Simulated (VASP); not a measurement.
# ZrH2 (fluorite type) (Fm-3m) in VASP: single point with r2SCAN

Aim: the single point of ZrH2 (fluorite type) with r2SCAN.

Program: VASP 6.6.1. These are calculated values, not measurements. Logs are shortened: lines on timing, memory, paths and dates and some standing lists are left out, and cuts for length are marked.

## 1. The cell of the first run

The structure is cubic, space group Fm-3m (No. 225). Conventional cell: a = 4.800 Å, b = 4.800 Å, c = 4.800 Å, α = 90.00°, β = 90.00°, γ = 90.00°. Within 2.8 Å of Zr (site symmetry m-3m) lie 8 H at 2.08 Å. H (site symmetry -43m) has 4 Zr at 2.08 Å and 6 H at 2.40 Å within 2.8 Å.

## 2. Single point, r2SCAN

Input file POSCAR:

```
ZrH2
1.0
    0.0000000000      2.4000153863     -2.4000153863
   -2.4000153863      0.0000000000      2.4000153863
    4.8000307726      4.8000307726      4.8000307726
Zr H
3 6
Direct
    0.0000000000      0.0000000000      0.0000000000
    0.3333333330      0.6666666670      0.3333333330
    0.6666666670      0.3333333330      0.6666666670
    0.0000000000      0.0000000000      0.2500000000
    0.3333333330      0.6666666670      0.5833333330
    0.6666666670      0.3333333330      0.9166666670
    0.3333333330      0.6666666670      0.0833333330
    0.6666666670      0.3333333330      0.4166666670
    0.0000000000      0.0000000000      0.7500000000
```

Input file INCAR.step1:

```
SYSTEM = ZrH2
  PREC = Accurate
  ENCUT = 520
  ISMEAR = -1
  SIGMA = 0.1
  LREAL = .FALSE.
  LASPH = .TRUE.
  NELM = 60
  NBANDS = 31
  GGA = PE
  ALGO = Normal
  EDIFF = 1E-4
  LWAVE = .TRUE.
  LCHARG = .FALSE.
```

Input file INCAR.step2:

```
SYSTEM = ZrH2
  PREC = Accurate
  ENCUT = 520
  EDIFF = 1E-6
  ISMEAR = -1
  SIGMA = 0.1
  LREAL = .FALSE.
  LASPH = .TRUE.
  NELM = 60
  ALGO = Normal
  ISIF = 2
  LWAVE = .FALSE.
  LCHARG = .FALSE.
  METAGGA = R2SCAN
  LMIXTAU = .TRUE.
  NBANDS = 31
  ISTART = 1
```

Input file KPOINTS:

```
regular mesh
0
G
  14 14 5
  0 0 0
```

Potentials or basis: VASP PAW PBE potentials, release 64 (Zr_sv, H).

Launch:

```sh
$ cat potpaw_PBE.64/Zr_sv/POTCAR potpaw_PBE.64/H/POTCAR > POTCAR
$ cp INCAR.step1 INCAR
$ mpirun -np 1 vasp_std > vasp.out
$ cp INCAR.step2 INCAR
$ mpirun -np 1 vasp_std > vasp.out
```

OUTCAR:

```text
SYSTEM = ZrH2
   PREC = Accurate
   ENCUT = 520
   EDIFF = 1E-6
   ISMEAR = -1
   LREAL = .FALSE.
   LASPH = .TRUE.
   NELM = 60
   ISIF = 2
   METAGGA = R2SCAN
   ISTART = 1

 ion  position               nearest neighbor table
   1  0.000  0.000  0.000-   6 2.08   7 2.08   4 2.08   6 2.08   7 2.08   9 2.08   6 2.08   7 2.08
                             2 3.39   3 3.39   3 3.39   2 3.39   2 3.39   3 3.39
   2  0.333  0.667  0.333-   4 2.08   8 2.08   4 2.08   5 2.08   7 2.08   4 2.08   8 2.08   8 2.08
                             1 3.39   1 3.39   1 3.39   3 3.39   3 3.39   3 3.39
   3  0.667  0.333  0.667-   9 2.08   9 2.08   6 2.08   8 2.08   5 2.08   5 2.08   9 2.08   5 2.08
                             1 3.39   1 3.39   1 3.39   2 3.39   2 3.39   2 3.39
   4  0.000  0.000  0.250-   2 2.08   1 2.08   2 2.08   2 2.08
   5  0.333  0.667  0.583-   3 2.08   2 2.08   3 2.08   3 2.08
   6  0.667  0.333  0.917-   1 2.08   1 2.08   3 2.08   1 2.08
   7  0.333  0.667  0.083-   1 2.08   1 2.08   2 2.08   1 2.08
   8  0.667  0.333  0.417-   2 2.08   3 2.08   2 2.08   2 2.08
   9  0.000  0.000  0.750-   3 2.08   1 2.08   3 2.08   3 2.08

  LATTYP: Found a hexagonal cell.
 ALAT       =     3.3941343092
 C/A-ratio  =     2.4494897428

  Lattice vectors:

 A1 = (   0.0000000000,   2.4000153863,  -2.4000153863)
 A2 = (  -2.4000153863,   0.0000000000,   2.4000153863)
 A3 = (   4.8000307726,   4.8000307726,   4.8000307726)

Analysis of symmetry for initial positions (statically):
=====================================================================
 Subroutine PRICEL returns following result:

  LATTYP: Found a face centered cubic cell.
 ALAT       =     4.8000307678

  Lattice vectors:

 A1 = (   2.4000153839,   2.4000153839,   0.0000000000)
 A2 = (  -0.0000000024,   2.4000153839,   2.4000153863)
 A3 = (   2.4000153911,   0.0000000048,   2.4000153863)

   3 primitive cells build up your supercell.

 Routine SETGRP: Setting up the symmetry group for a
 hexagonal supercell.

 Subroutine GETGRP returns: Found 12 space group operations
 (whereof 12 operations were pure point group operations)
 out of a pool of 24 trial point group operations.

The static configuration has the point symmetry D_3d.

Analysis of symmetry for dynamics (positions and initial velocities):
=====================================================================
 Subroutine PRICEL returns following result:

  LATTYP: Found a face centered cubic cell.
 ALAT       =     4.8000307678

  Lattice vectors:

 A1 = (   2.4000153839,   2.4000153839,   0.0000000000)
 A2 = (  -0.0000000024,   2.4000153839,   2.4000153863)
 A3 = (   2.4000153911,   0.0000000048,   2.4000153863)

   3 primitive cells build up your supercell.

 Routine SETGRP: Setting up the symmetry group for a
 hexagonal supercell.

 Subroutine GETGRP returns: Found 12 space group operations
 (whereof 12 operations were pure point group operations)
 out of a pool of 24 trial point group operations.

The dynamic configuration has the point symmetry D_3d.

 Subroutine INISYM returns: Found 12 space group operations
 (whereof 12 operations are pure point group operations),
 and found     3 'primitive' translations

----------------------------------------------------------------------------------------

                                     Primitive cell

  volume of cell :      27.6485

  direct lattice vectors                    reciprocal lattice vectors
     2.400015384  2.400015384  0.000000000     0.208331997  0.208331999 -0.208331998
    -0.000000002  2.400015384  2.400015386    -0.208331998  0.208331998  0.208331998
     2.400015391  0.000000005  2.400015386     0.208331998 -0.208331998  0.208331998

  length of vectors
     3.394134306  3.394134308  3.394134313     0.360841605  0.360841605  0.360841605

  position of ions in fractional coordinates (direct lattice)
     0.000000000  0.000000000  0.000000000
     0.250000000  0.250000000  0.250000000
     0.750000000  0.750000000  0.750000000

  ion indices of the primitive-cell ions
   primitive index   ion index
                 1           1
                 2           4
                 3           9

----------------------------------------------------------------------------------------

 KPOINTS: regular mesh

Automatic generation of k-mesh.
 Grid dimensions read from file:
 generate k-points for:   14   14    5

 Generating k-lattice:

  Cartesian coordinates                     Fractional coordinates (reciprocal lattice)
    -0.009920571  0.019841143 -0.009920571     0.071428571  0.000000000  0.000000000
    -0.019841143  0.009920571  0.009920571     0.000000000  0.071428571  0.000000000
     0.013888800  0.013888800  0.013888800     0.000000000  0.000000000  0.200000000

  Length of vectors
     0.024300338  0.024300338  0.024056107

  Shift w.r.t. Gamma in fractional coordinates (k-lattice)
     0.000000000  0.000000000  0.000000000

 Subroutine IBZKPT returns following result:
 ===========================================

 Found    104 irreducible k-points:

 Following reciprocal coordinates:
            Coordinates               Weight
  0.000000  0.000000  0.000000      1.000000
  0.071429  0.000000  0.000000      6.000000
  0.142857  0.000000  0.000000      6.000000
  0.214286  0.000000  0.000000      6.000000
  0.285714  0.000000  0.000000      6.000000
  0.357143  0.000000  0.000000      6.000000
[... 16 lines left out ...]
  0.285714  0.285714  0.000000      6.000000
  0.357143  0.285714  0.000000      6.000000
 [... further k-points ...]
   k-points           NKPTS =    104   k-points in BZ     NKDIM =    104   number of bands    NBANDS=     31
   number of dos      NEDOS =    301   number of ions     NIONS =      9
   total plane-waves  NPLWV =  50176
   dimension x,y,z NGX =    28 NGY =   28 NGZ =   64
   dimension x,y,z NGXF=    56 NGYF=   56 NGZF=  128
   ions per type =               3   6
   NGX,Y,Z   is equivalent  to a cutoff of  13.71, 13.71, 12.80 a.u.
   NGXF,Y,Z  is equivalent  to a cutoff of  27.43, 27.43, 25.60 a.u.
 SYSTEM =  ZrH2
   PREC   = accura    normal or accurate (medium, high low for compatibility)
   ISTART =      1    job   : 0-new  1-cont  2-samecut
   ICHARG =      0    charge: 1-file 2-atom 10-const
   ISPIN  =      1    spin polarized calculation?
   LNONCOLLINEAR =      F non collinear calculations
   LSORBIT =      F    spin-orbit coupling
   LASPH  =      T    aspherical Exc in radial PAW
   ENCUT  =  520.0 eV  38.22 Ry    6.18 a.u.   6.31  6.31 15.46*2*pi/ulx,y,z
   NELM   =     60;   NELMIN=  2; NELMDL=  0     # of ELM steps
   EDIFF  = 0.1E-05   stopping-criterion for ELM
   LREAL  =      F    real-space projection
   EDIFFG = 0.1E-04   stopping-criterion for IOM
   NSW    =      0    number of steps for IOM
   IBRION =     -1    ionic relax: 0-MD 1-quasi-New 2-CG
   NFREE  =      0    steps in history (QN), initial steepest desc. (CG)
   ISIF   =      2    stress and relaxation
   ISYM   =      2    0-nonsym 1-usesym 2-fastsym
   POTIM  = 0.5000    time-step for ionic-motion
   TEBEG  =    0.0;   TEEND  =   0.0 temperature during run
   PSTRESS=    0.0 pullay stress
   NELECT =      42.0000    total number of electrons
   NUPDOWN=      -1.0000    fix difference up-down
   EMIN   =  10.00;   EMAX   =-10.00  energy-range for DOS
   EFERMI =   0.00;   METHOD = LEGACY
   ISMEAR =    -1;   SIGMA  =   0.10  broadening in eV -4-tet -1-fermi 0-gaus
   EFERMI_NEDOS =   21; number of points for ismear=-14 and -15
   IALGO  =     38    algorithm
   IMIX   =      4    mixing-type and parameters
     AMIX     =   0.40;   BMIX     =  1.00
     AMIX_MAG =   1.60;   BMIX_MAG =  1.00
  volume/ion in A,a.u.               =       9.22        62.19
  Fermi-wavevector in a.u.,A,eV,Ry     =   1.304849  2.465806 23.165689  1.702630
  Thomas-Fermi vector in A             =   2.435757
   LORBIT       =      0    0 simple, 1 ext, 2 COOP (PROOUT), +10 PAW based schemes
   METAGGA = R2SCAN    functional components
   LHFCALC =     F    Hartree Fock is set to
   AEXX    =    0.0000 exact exchange contribution
   IVDW    =     0    specifies the selected vdW correction
   LEPSILON=     F    determine dielectric tensor
   LRPA    =     F    only Hartree local field effects (RPA)
 non-spin polarized calculation
  energy-cutoff  :      520.00
  volume of cell :       82.95
 maximum number of plane-waves:      2249
 NGX is ok and might be reduce to    28

 number of electron      41.9999999 magnetization

 Free energy of the ion-electron system (eV)
  ---------------------------------------------------
  ext. energy  EPLUGINS =         0.00000000
  ---------------------------------------------------
  free energy    TOTEN  =       -94.69749050 eV

  energy without entropy =      -94.57855305  energy(sigma->0) =      -94.63802178

 E-fermi :   8.7152     XC(G=0): -11.9427

 val. band max:        8.7127346988   @ k =   0.1429   0.0714  -0.0000
 cond. band min:       8.7154254889   @ k =   0.0000   0.4286   0.2000
 fundamental gap:      0.0026907901
 Fermi energy:         8.7151742052

 k-point     1 :       0.0000    0.0000    0.0000
  band No.  band energies     occupation
      1     -42.4456      2.00000
      2     -42.3828      2.00000
      3     -42.3827      2.00000
      4     -20.0211      2.00000
      5     -20.0209      2.00000
      6     -19.5529      2.00000
[... 23 lines left out ...]
     30      11.4949      0.00000
     31      11.4949      0.00000

 k-point     2 :       0.0714    0.0000    0.0000
  band No.  band energies     occupation
      1     -42.4419      2.00000
      2     -42.3805      2.00000
      3     -42.3804      2.00000
      4     -20.0173      2.00000
      5     -20.0161      2.00000
      6     -19.5869      2.00000
[... 23 lines left out ...]
     30      11.8728      0.00000
     31      11.9218      0.00000

 k-point     3 :       0.1429    0.0000    0.0000
  band No.  band energies     occupation
      1     -42.4315      2.00000
      2     -42.3744      2.00000
      3     -42.3738      2.00000
      4     -20.0118      2.00000
      5     -20.0021      2.00000
      6     -19.6594      2.00000
[... 23 lines left out ...]
     30      12.1752      0.00000
     31      12.4407      0.00000

 k-point     4 :       0.2143    0.0000    0.0000
  band No.  band energies     occupation
      1     -42.4160      2.00000
      2     -42.3662      2.00000
      3     -42.3642      2.00000
      4     -20.0187      2.00000
      5     -19.9885      2.00000
      6     -19.7453      2.00000
[... 23 lines left out ...]
     30      12.3891      0.00000
     31      12.9700      0.00000

 k-point     5 :       0.2857    0.0000    0.0000
  band No.  band energies     occupation
      1     -42.3979      2.00000
      2     -42.3579      2.00000
      3     -42.3533      2.00000
      4     -20.0530      2.00000
      5     -20.0054      2.00000
      6     -19.8649      2.00000
[... 23 lines left out ...]
     30      13.2799      0.00000
     31      13.4199      0.00000
[... 542 lines left out ...]
     30      13.2928      0.00000
     31      14.6816      0.00000

 k-point    22 :       0.3571    0.2143   -0.0000
  band No.  band energies     occupation
      1     -42.3508      2.00000
      2     -42.3444      2.00000
      3     -42.3358      2.00000
      4     -20.0781      2.00000
      5     -20.0499      2.00000
      6     -20.0322      2.00000
[... 23 lines left out ...]
     30      13.4841      0.00000
     31      14.0359      0.00000

 k-point    23 :       0.2857    0.2857    0.0000
  band No.  band energies     occupation
      1     -42.3508      2.00000
      2     -42.3392      2.00000
      3     -42.3392      2.00000
      4     -20.0341      2.00000
      5     -20.0340      2.00000
      6     -19.9958      2.00000
[... 23 lines left out ...]
     30      13.3683      0.00000
     31      14.4851      0.00000

 k-point    24 :       0.3571    0.2857    0.0000
  band No.  band energies     occupation
      1     -42.3431      2.00000
      2     -42.3430      2.00000
      3     -42.3379      2.00000
      4     -20.0134      2.00000
      5     -19.9918      2.00000
      6     -19.9918      2.00000
[... 23 lines left out ...]
     30      13.2527      0.00000
     31      14.5228      0.00000

 [... further k-points ...]
[... 5 lines left out ...]
  --------------------------------------------------------------------------------------
  -------------------------------------------------------------------------------------
  Total       -0.0343916     -0.0343916     -0.0343916     -0.0014195     -0.0014195     -0.0014195
  in kB       -0.6643091     -0.6643091     -0.6643091     -0.0274195     -0.0274195     -0.0274195
  external PRESSURE =      -0.6643091 kB  Pullay stress =       0.0000000 kB

 VOLUME and BASIS-vectors are now :
 -----------------------------------------------------------------------------
  energy-cutoff  :      520.00
  volume of cell :       82.95
      direct lattice vectors                 reciprocal lattice vectors
     0.000000000  2.400015386 -2.400015386    -0.138887998  0.277775997 -0.138887998
    -2.400015386  0.000000000  2.400015386    -0.277775997  0.138887998  0.138887998
     4.800030773  4.800030773  4.800030773     0.069443999  0.069443999  0.069443999

 POSITION                                       TOTAL-FORCE (eV/Angst)
 -----------------------------------------------------------------------------------
      0.00000      0.00000      0.00000         0.000000      0.000000      0.000000
     -0.00000      2.40002      2.40002         0.000000      0.000000      0.000000
      2.40002      4.80003      2.40002         0.000000      0.000000      0.000000
      1.20001      1.20001      1.20001        -0.000034     -0.000034     -0.000034
      1.20001      3.60002      3.60002        -0.000034     -0.000034     -0.000034
      3.60002      6.00004      3.60002        -0.000034     -0.000034     -0.000034
     -1.20001      1.20001      1.20001         0.000034      0.000034      0.000034
      1.20001      3.60002      1.20001         0.000034      0.000034      0.000034
      3.60002      3.60002      3.60002         0.000034      0.000034      0.000034
 -----------------------------------------------------------------------------------
    total drift:                               -0.000000      0.000000      0.000000

  FREE ENERGIE OF THE ION-ELECTRON SYSTEM (eV)
  ---------------------------------------------------
  free  energy   TOTEN  =       -94.6974904995 eV

  energy  without entropy=      -94.5785530544  energy(sigma->0) =      -94.63802178
```

Wall time 24 min (1 thread of Intel Xeon 8481C, shared host); peak memory 0.36 GiB.

Results:

```
Free energy            : -94.6975 eV
Pressure               : -0.1 GPa
Band gap on the k mesh : zero (bands 21 and 22 overlap by 0.46 eV)
```

Caveat: the PAW data sets were made with another functional, which shifts forces and pressure a little.
